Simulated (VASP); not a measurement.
A run of VASP 6.6.1 is set up as follows.

File INCAR:

```
ALGO     = Normal         # electronic algorithm
EDIFF    = 1E-6           # SCF threshold, eV
ENCUT    = 500            # plane-wave cutoff, eV
GGA      = CA             # functional
GGA_COMPAT= False        
ISIF     = 2              # what is computed and relaxed
ISMEAR   = 0              # smearing method
LASPH    = True           # aspherical terms in the spheres
LCHARG   = False          # write CHGCAR
LREAL    = False          # projectors in reciprocal space
LWAVE    = False          # write WAVECAR
NBANDS   = 14             # bands
NELM     = 120            # most SCF steps
PREC     = Accurate       # precision mode
SIGMA    = 0.1            # smearing width, eV
```

Contents of KPOINTS:

```
k-points
0
Gamma
  16 16 16
```

The input POSCAR:

```
Bi
1.0
   -1.9977099537      1.9977099537      1.9977099537
    1.9977099537     -1.9977099537      1.9977099537
    1.9977099537      1.9977099537     -1.9977099537
Bi
1
Direct
    0.0000000000      0.0000000000      0.0000000000
```

Potentials or basis: VASP PAW LDA potentials, release 64 (Bi_d).

Command:

```bash
$ cat potpaw_LDA.64/Bi_d/POTCAR > POTCAR
$ mpirun -np 1 vasp_std > vasp.out
```

Problem. What does it give for the band gap on the k mesh?

Solution. Zero (an odd number of electrons rules out a gap without spin polarisation).

Problem. Estimate the pressure.

Solution. -4.3 GPa.

Caveat: the cell stands under tension; spin-orbit coupling is left out, which moves the levels of the heavy elements.

Timing: the LDA single point behind this needed 45 s of wall time on one MPI rank of Intel Xeon 8481C. The host was shared with other jobs.
